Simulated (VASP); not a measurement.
# PbBr2F2 (P1) in VASP: single point with PBE

Aim: the single point of PbBr2F2 with PBE.

Program: VASP 6.6.1. These are calculated values, not measurements. Logs are shortened: lines on timing, memory, paths and dates and some standing lists are left out, and cuts for length are marked.

### 1 The cell of the first run

The typed cell holds 5 atoms: a = 4.208 Å, b = 4.212 Å, c = 7.502 Å, α = 89.84°, β = 90.88°, γ = 90.40°.

### 2 Single point, PBE

Input file INCAR:

```
SYSTEM = PbBr2F2
  ALGO = Normal
  EDIFF = 1E-6
  ENCUT = 520
  GGA = PE
  GGA_COMPAT = .False.
  ISIF = 2
  ISMEAR = -1
  LASPH = .True.
  LCHARG = .False.
  LREAL = .False.
  LWAVE = .False.
  NBANDS = 29
  NELM = 120
  PREC = Accurate
  SIGMA = 0.1
```

Input file KPOINTS:

```
k-points
0
Gamma
  4 4 2
  0 0 0
```

Input file POSCAR:

```
PbBr2F2
1.0
    4.2073810000     -0.0146230000     -0.0321140000
   -0.0146230000      4.2121270000      0.0057710000
   -0.0583130000      0.0104790000      7.5013010000
Pb Br F
1 2 2
Direct
    0.4894222262      0.0112505445      0.8205075864
   -0.0218624725      0.5135725355      0.5979160257
    0.5682176513      0.8990473885      0.3403251435
    0.4766593780      0.5409537177     -0.0672363907
   -0.0042635506     -0.0284811003      0.9556890791
```

Potentials or basis: VASP PAW PBE potentials, release 64 (Pb_d, Br, F).

On the command line:

```
$ cat potpaw_PBE.64/Pb_d/POTCAR potpaw_PBE.64/Br/POTCAR potpaw_PBE.64/F/POTCAR > POTCAR
$ mpirun -np 1 vasp_std > vasp.out
```

OUTCAR:

```text
SYSTEM = PbBr2F2
   EDIFF = 1E-6
   ENCUT = 520
   GGA = PE
   ISIF = 2
   ISMEAR = -1
   LASPH = .True.
   LREAL = .False.
   NELM = 120
   PREC = Accurate

 ion  position               nearest neighbor table
   1  0.489  0.011  0.821-   4 2.15   5 2.33   5 2.35   4 2.39   2 3.39   2 3.41   2 3.41   2 3.44

   2  0.978  0.514  0.598-   1 3.39   1 3.41   1 3.41   1 3.44
   3  0.568  0.899  0.340-
   4  0.477  0.541  0.933-   1 2.15   1 2.39
   5  0.996  0.972  0.956-   1 2.33   1 2.35

  LATTYP: Found a triclinic cell.
 ALAT       =     4.2075289684
 B/A-ratio  =     2.0306956381
 C/A-ratio  =     1.0010997827
 COS(alpha) =     0.0009731213
 COS(beta)  =     0.0069573660
 COS(gamma) =     0.4789123291

  Lattice vectors:

 A1 = (   4.2073810000,  -0.0146230000,  -0.0321140000)
 A2 = (   4.1490680000,  -0.0041440000,   7.4691870000)
 A3 = (   0.0146230000,  -4.2121270000,  -0.0057710000)

Analysis of symmetry for initial positions (statically):
=====================================================================
 Subroutine PRICEL returns:
 Original cell was already a primitive cell.

 Routine SETGRP: Setting up the symmetry group for a
 triclinic supercell.

 Subroutine GETGRP returns: Found  1 space group operations
 (whereof  1 operations were pure point group operations)
 out of a pool of  2 trial point group operations.

The static configuration has the point symmetry C_1 .

Analysis of symmetry for dynamics (positions and initial velocities):
=====================================================================
 Subroutine PRICEL returns:
 Original cell was already a primitive cell.

 Routine SETGRP: Setting up the symmetry group for a
 triclinic supercell.

 Subroutine GETGRP returns: Found  1 space group operations
 (whereof  1 operations were pure point group operations)
 out of a pool of  2 trial point group operations.

The dynamic configuration has the point symmetry C_1 .

 Subroutine INISYM returns: Found  1 space group operations
 (whereof  1 operations are pure point group operations),
 and found     1 'primitive' translations

----------------------------------------------------------------------------------------

                                     Primitive cell

  volume of cell :     132.9285

  direct lattice vectors                    reciprocal lattice vectors
     4.207381000 -0.014623000 -0.032114000     0.237694502  0.000822660  0.001846621
    -0.014623000  4.212127000  0.005771000     0.000822660  0.237413047 -0.000325261
    -0.058313000  0.010479000  7.501301000     0.001016967 -0.000179128  0.133318364

  length of vectors
     4.207528968  4.212156336  7.501534970     0.237703099  0.237414695  0.133322363

  position of ions in fractional coordinates (direct lattice)
     0.489422226  0.011250545  0.820507586
     0.978137528  0.513572536  0.597916026
     0.568217651  0.899047389  0.340325144
     0.476659378  0.540953718  0.932763609
     0.995736449  0.971518900  0.955689079

  ion indices of the primitive-cell ions
   primitive index   ion index
                 1           1
                 2           2
                 3           3
                 4           4
                 5           5

----------------------------------------------------------------------------------------

 KPOINTS: k-points

Automatic generation of k-mesh.
 Grid dimensions read from file:
 generate k-points for:    4    4    2

 Generating k-lattice:

  Cartesian coordinates                     Fractional coordinates (reciprocal lattice)
     0.059423626  0.000205665  0.000461655     0.250000000 -0.000000000  0.000000000
     0.000205665  0.059353262 -0.000081315     0.000000000  0.250000000  0.000000000
     0.000508483 -0.000089564  0.066659182    -0.000000000  0.000000000  0.500000000

  Length of vectors
     0.059425775  0.059353674  0.066661182

  Shift w.r.t. Gamma in fractional coordinates (k-lattice)
     0.000000000  0.000000000  0.000000000

 Subroutine IBZKPT returns following result:
 ===========================================

 Found     20 irreducible k-points:

 Following reciprocal coordinates:
            Coordinates               Weight
  0.000000  0.000000  0.000000      1.000000
  0.250000 -0.000000  0.000000      2.000000
  0.500000 -0.000000  0.000000      1.000000
  0.000000  0.250000  0.000000      2.000000
  0.250000  0.250000  0.000000      2.000000
  0.500000  0.250000  0.000000      2.000000
[... 12 lines left out ...]
  0.250000  0.500000  0.500000      2.000000
  0.500000  0.500000  0.500000      1.000000
   k-points           NKPTS =     20   k-points in BZ     NKDIM =     20   number of bands    NBANDS=     29
   number of dos      NEDOS =    301   number of ions     NIONS =      5
   total plane-waves  NPLWV =  57344
   dimension x,y,z NGX =    32 NGY =   32 NGZ =   56
   dimension x,y,z NGXF=    64 NGYF=   64 NGZF=  112
   ions per type =               1   2   2
   NGX,Y,Z   is equivalent  to a cutoff of  12.64, 12.63, 12.41 a.u.
   NGXF,Y,Z  is equivalent  to a cutoff of  25.29, 25.26, 24.82 a.u.
 SYSTEM =  PbBr2F2
   PREC   = accura    normal or accurate (medium, high low for compatibility)
   ISTART =      0    job   : 0-new  1-cont  2-samecut
   ICHARG =      2    charge: 1-file 2-atom 10-const
   ISPIN  =      1    spin polarized calculation?
   LNONCOLLINEAR =      F non collinear calculations
   LSORBIT =      F    spin-orbit coupling
   LASPH  =      T    aspherical Exc in radial PAW
   ENCUT  =  520.0 eV  38.22 Ry    6.18 a.u.   7.82  7.83 13.95*2*pi/ulx,y,z
   NELM   =    120;   NELMIN=  2; NELMDL= -5     # of ELM steps
   EDIFF  = 0.1E-05   stopping-criterion for ELM
   LREAL  =      F    real-space projection
   EDIFFG = 0.1E-04   stopping-criterion for IOM
   NSW    =      0    number of steps for IOM
   IBRION =     -1    ionic relax: 0-MD 1-quasi-New 2-CG
   NFREE  =      0    steps in history (QN), initial steepest desc. (CG)
   ISIF   =      2    stress and relaxation
   ISYM   =      2    0-nonsym 1-usesym 2-fastsym
   POTIM  = 0.5000    time-step for ionic-motion
   TEBEG  =    0.0;   TEEND  =   0.0 temperature during run
   PSTRESS=    0.0 pullay stress
   NELECT =      42.0000    total number of electrons
   NUPDOWN=      -1.0000    fix difference up-down
   EMIN   =  10.00;   EMAX   =-10.00  energy-range for DOS
   EFERMI =   0.00;   METHOD = LEGACY
   ISMEAR =    -1;   SIGMA  =   0.10  broadening in eV -4-tet -1-fermi 0-gaus
   EFERMI_NEDOS =   21; number of points for ismear=-14 and -15
   IALGO  =     38    algorithm
   IMIX   =      4    mixing-type and parameters
     AMIX     =   0.40;   BMIX     =  1.00
     AMIX_MAG =   1.60;   BMIX_MAG =  1.00
  volume/ion in A,a.u.               =      26.59       179.41
  Fermi-wavevector in a.u.,A,eV,Ry     =   1.115027  2.107095 16.915911  1.243284
  Thomas-Fermi vector in A             =   2.251627
   LORBIT       =      0    0 simple, 1 ext, 2 COOP (PROOUT), +10 PAW based schemes
   GGA     = PE    functional components
   LHFCALC =     F    Hartree Fock is set to
   AEXX    =    0.0000 exact exchange contribution
   IVDW    =     0    specifies the selected vdW correction
   LEPSILON=     F    determine dielectric tensor
   LRPA    =     F    only Hartree local field effects (RPA)
 non-spin polarized calculation
  energy-cutoff  :      520.00
  volume of cell :      132.93
 maximum number of plane-waves:      3604
   NGX = 15   NGY = 15   NGZ = 27

 number of electron      42.0000011 magnetization

 Free energy of the ion-electron system (eV)
  ---------------------------------------------------
  ext. energy  EPLUGINS =         0.00000000
  ---------------------------------------------------
  free energy    TOTEN  =       -15.31966923 eV

  energy without entropy =      -15.09179274  energy(sigma->0) =      -15.20573099

 E-fermi :  -0.4262     XC(G=0):  -8.1099

 val. band max:       -0.4806442550   @ k =   0.5000  -0.0000   0.5000
 cond. band min:      -0.3763973830   @ k =   0.5000   0.5000   0.0000
 fundamental gap:      0.1042468720
 Fermi energy:        -0.4262443214

 k-point     1 :       0.0000    0.0000    0.0000
  band No.  band energies     occupation
      1     -21.7712      2.00000
      2     -21.1277      2.00000
      3     -15.5578      2.00000
      4     -15.5498      2.00000
      5     -15.5228      2.00000
      6     -15.3988      2.00000
[... 21 lines left out ...]
     28       9.4400      0.00000
     29      10.0673      0.00000

 k-point     2 :       0.2500   -0.0000    0.0000
  band No.  band energies     occupation
      1     -21.7482      2.00000
      2     -21.1235      2.00000
      3     -15.5712      2.00000
      4     -15.5355      2.00000
      5     -15.4918      2.00000
      6     -15.4027      2.00000
[... 21 lines left out ...]
     28       9.2999      0.00000
     29      10.0602      0.00000

 k-point     3 :       0.5000   -0.0000    0.0000
  band No.  band energies     occupation
      1     -21.7253      2.00000
      2     -21.1195      2.00000
      3     -15.5655      2.00000
      4     -15.5190      2.00000
      5     -15.4657      2.00000
      6     -15.3794      2.00000
[... 21 lines left out ...]
     28       9.9514      0.00000
     29      10.4528      0.00000

 k-point     4 :       0.0000    0.2500    0.0000
  band No.  band energies     occupation
      1     -21.7114      2.00000
      2     -21.1380      2.00000
      3     -15.5638      2.00000
      4     -15.5492      2.00000
      5     -15.4979      2.00000
      6     -15.4102      2.00000
[... 469 lines left out ...]
     28       9.1784      0.00000
     29      10.7201      0.00000

 k-point    19 :       0.2500    0.5000    0.5000
  band No.  band energies     occupation
      1     -21.6367      2.00000
      2     -21.1334      2.00000
      3     -15.5459      2.00000
      4     -15.5262      2.00000
      5     -15.4651      2.00000
      6     -15.3976      2.00000
[... 21 lines left out ...]
     28      10.1043      0.00000
     29      10.3235      0.00000

 k-point    20 :       0.5000    0.5000    0.5000
  band No.  band energies     occupation
      1     -21.6264      2.00000
      2     -21.1150      2.00000
      3     -15.5278      2.00000
      4     -15.5016      2.00000
      5     -15.4895      2.00000
      6     -15.3844      2.00000
[... 21 lines left out ...]
     28      10.3196      0.00000
     29      11.1041      0.00000

------------------------ aborting loop because EDIFF is reached ----------------------------------------

  FORCE on cell =-STRESS in cart. coord.  units (eV):
  Direction    XX          YY          ZZ          XY          YZ          ZX
  --------------------------------------------------------------------------------------
  -------------------------------------------------------------------------------------
  Total       -1.4554973      0.8756484     -0.2150326      1.1031539      0.9784934     -1.4713847
  in kB      -17.5430012     10.5541251     -2.5917723     13.2962330     11.7937088    -17.7344911
  external PRESSURE =      -3.1935495 kB  Pullay stress =       0.0000000 kB

 VOLUME and BASIS-vectors are now :
 -----------------------------------------------------------------------------
  energy-cutoff  :      520.00
  volume of cell :      132.93
      direct lattice vectors                 reciprocal lattice vectors
     4.207381000 -0.014623000 -0.032114000     0.237694502  0.000822660  0.001846621
    -0.014623000  4.212127000  0.005771000     0.000822660  0.237413047 -0.000325261
    -0.058313000  0.010479000  7.501301000     0.001016967 -0.000179128  0.133318364

 POSITION                                       TOTAL-FORCE (eV/Angst)
 -----------------------------------------------------------------------------------
      2.01117      0.04883      6.13922         0.009316      0.647699      0.042638
      4.07302      2.15520      4.45670        -0.346139      0.309238     -0.732720
      2.35772      3.78216      2.53982         0.468218     -0.473943      0.532131
      1.94318      2.28137      6.98475         0.014855     -0.878156      0.337748
      4.11951      4.08762      7.14254        -0.146250      0.395162     -0.179797
 -----------------------------------------------------------------------------------
    total drift:                               -0.000391     -0.000569      0.000321

  FREE ENERGIE OF THE ION-ELECTRON SYSTEM (eV)
  ---------------------------------------------------
  free  energy   TOTEN  =       -15.3196692312 eV

  energy  without entropy=      -15.0917927430  energy(sigma->0) =      -15.20573099
```

Wall time 45 s (1 thread of Intel Xeon 8481C, shared host); peak memory 0.27 GiB.

What came out:

```yaml
Free_energy: -15.3197 eV
Pressure: -0.3 GPa
Largest_force: 0.941 eV/Å
Band_gap_on_the_k_mesh: zero (bands 21 and 22 overlap by 0.06 eV)
```

Forces in eV/Å, atoms in the order of the input:
```
Pb   0.009  0.648  0.043
Br  -0.346  0.309 -0.733
Br   0.468 -0.474  0.532
F    0.015 -0.878  0.338
F   -0.146  0.395 -0.180
```

Stress tensor (GPa, compression positive):
```
-1.75  1.33 -1.77
 1.33  1.06  1.18
-1.77  1.18 -0.26
```

Caveat: the k points lie up to 0.42 Å⁻¹ apart; spin-orbit coupling is left out, which moves the levels of the heavy elements.

The gap in the log of VASP goes by the Fermi energy; the results here count the filled bands.